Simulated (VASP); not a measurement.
Runs of VASP 6.6.1 on TaAs. The structure is that of space group I4_1md (No. 109), or close to it. The cells are those of the table. 

```tsv
level	potentials or basis	U	cell	smearing	gap on the mesh (eV)	pressure (GPa)	largest force (eV/Å)
LDA	VASP PAW LDA potentials, release 64 (Ta_pv, As)	-	a = 6.353 Å, angles 148.6, 148.6, 45.1°, 4 atoms	fermi-dirac 0.05 eV	-	-6.6	0.02
PBE	VASP PAW PBE potentials, release 64 (Ta_pv, As)	-	a = 6.353 Å, angles 148.6, 148.6, 45.1°, 4 atoms	gaussian 0.015 eV	-	(b)	0.03
PBEsol+U	VASP PAW PBE potentials, release 64 (Ta_pv, As)	Ta d U = 1.0 eV	a = 6.353 Å, angles 148.6, 148.6, 45.1°, 4 atoms	fermi-dirac 0.05 eV	none	(a)	0.02
PBEsol	VASP PAW PBE potentials, release 64 (Ta_pv, As)	-	a = 6.251 Å, angles 148.3, 148.3, 45.5°, 4 atoms	fermi-dirac 0.05 eV	none	2.7	-
PBEsol	VASP PAW PBE potentials, release 64 (Ta_pv, As)	-	a = 6.277 Å, angles 148.3, 148.3, 45.4°, 4 atoms	fermi-dirac 0.05 eV	none	0.8	-
```

Alike in all rows: task single point; no spin polarisation; k mesh 11 × 11 × 11; cutoff (eV) 520.

Task: Fill in the values left out.

Result: (a) -1.7; (b) 2.6.

Caveats: spin-orbit coupling is left out, which moves the levels of the heavy elements; the PAW data sets were made with another functional, which shifts forces and pressure a little (some runs); U without spin polarisation on a metal has little footing (some runs); the U is typed as a test and isn't derived for this compound (some runs).

A k mesh can miss the band edges, and the runs leave out spin-orbit coupling on As, Ta.

A gap of «none» marks levels without a gap at the run's occupations.

Wall-clock times with 4 atoms in the input: PBEsol+U single point, 3.9 min; PBE single point, 5.1 min; LDA single point, 6.6 min; PBEsol single point (2 runs), 5.4 to 15 min each. They ran on one MPI rank of various AMD EPYC and Intel Xeon processors. Launch command: `mpirun -np 1 vasp_std > vasp.out`. Each time covers all that its run computed. The hosts were shared, so the times are rough.
